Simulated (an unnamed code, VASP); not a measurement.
## One calculation of Li2Se, two programs

POSCAR

```
Li2Se
1.0
    0.0000000000      2.9927814600      2.9927814600
    2.9927814600      0.0000000000      2.9927814600
    2.9927814600      2.9927814600      0.0000000000
Li Se
2 1
Direct
    0.2500000000      0.2500000000      0.2500000000
    0.7500000000      0.7500000000      0.7500000000
    0.0000000000      0.0000000000      0.0000000000
```

The input INCAR.step1:

```
ALGO = Normal
EDIFF = 1E-5
EDIFFG = -0.01
ENCUT = 720
GGA = PE
GGA_COMPAT = False
IBRION = 2
ISMEAR = -1
LASPH = True
LCHARG = False
LREAL = False
LWAVE = True
NELM = 120
NELMIN = 4
NSW = 100
PREC = Accurate
SIGMA = 0.02
```

Contents of INCAR.step2:

```
ALGO = Normal
EDIFF = 1E-7
EDIFFG = -0.01
ENCUT = 720
GGA_COMPAT = False
IBRION = 2
ISIF = 2
ISMEAR = -1
ISTART = 1
LASPH = True
LCHARG = False
LMIXTAU = True
LREAL = False
LWAVE = False
METAGGA = R2SCAN
NELM = 120
NELMIN = 4
NSW = 50
PREC = Accurate
SIGMA = 0.02
```

File KPOINTS:

```
k-points
0
Gamma
  8 8 8
```

Input for the unnamed code:

```yaml
crystal:
  lattice:
    - [0.0, 2.99278146, 2.99278146]
    - [2.99278146, 0.0, 2.99278146]
    - [2.99278146, 2.99278146, 0.0]
  atoms:
    - { symbol: Li, position: [0.25, 0.25, 0.25] }
    - { symbol: Li, position: [0.75, 0.75, 0.75] }
    - { symbol: Se, position: [0.0, 0.0, 0.0] }
  symmetry: { tolerance: 0.0003 }
hamiltonian:
  xc: r2scan
  pseudopotentials: { kind: paw, paw: { folder: soft_1 } }
basis:
  ecutwfc: 500
magnetization:
  spin_polarized: false
scf:
  occupations: { method: fermi_dirac, width: 0.02 }
kpoints:
  mp_grid: { grid: [8, 8, 8], shift: [0, 0, 0] }
  band_path:
    path:
      - [0.0, 0.0, 0.0]
      - [0.5, 0.0, 0.5]
      - [0.625, 0.25, 0.625]
      - [0.375, 0.375, 0.75]
      - [0.0, 0.0, 0.0]
      - [0.5, 0.5, 0.5]
      - [0.5, 0.25, 0.75]
      - [0.5, 0.0, 0.5]
    npoints: 10
output:
  forces: true
  stress: true
  eigenvalues: true
  write_potential: true
  elf: true
  volumetric_format: npy
  dos: { e_range: [-12, 8], de: 0.05 }
relax:
  max_steps: 30
```

Alike in both runs: task relaxation of the atoms; functional r2SCAN; k mesh 8 × 8 × 8; occupations fermi-dirac, width 0.02 eV; no spin polarisation.

|  | VASP | unnamed code |
| --- | --- | --- |
| version | VASP 6.6.1 | unnamed code |
| potentials or method | VASP PAW PBE potentials, release 64 (Li_sv, Se) | PAW plane waves |
| plane-wave cutoff (eV) | 720 | 500 |
| valence electrons in the cell | 12 | 22 |

The unnamed code gave:

```
gap on the k mesh at the Fermi level, each at its own relaxed structure (eV) : 3.48
```

Q: What did VASP give for the same quantities?

A: gap on the k mesh at the Fermi level, each at its own relaxed structure (eV): 3.46.

VASP's potentials were made for PBE, not for r2SCAN. VASP's potentials hold 12 valence electrons a cell and the unnamed code's 22, so a difference there can come from the potentials and not from the codes. The unnamed code's warnings: stress scf threshold loose.

Noted on VASP's run: the relaxation stopped at its first step, so nothing moved.

Time and hardware:

|  | unnamed code | VASP |
| --- | --- | --- |
| wall time | 4.4 s | not given |
| run on | 2 threads | 1 core |
| processor | AMD EPYC 9R14 (Zen 4) | virtual AMD Turin |
| launch command | `dft run input.yaml --threads 2 --pin off --max-ram 5632MiB --backend cpu --events-out ev --progress --plain --runs-dir out` | `mpirun -np 1 vasp_std > vasp.out` |

Each run was timed once on a shared host, so it is rough. The unnamed code's time covers its whole relaxation. The unnamed code was a development build. These times show the scale of the cost.
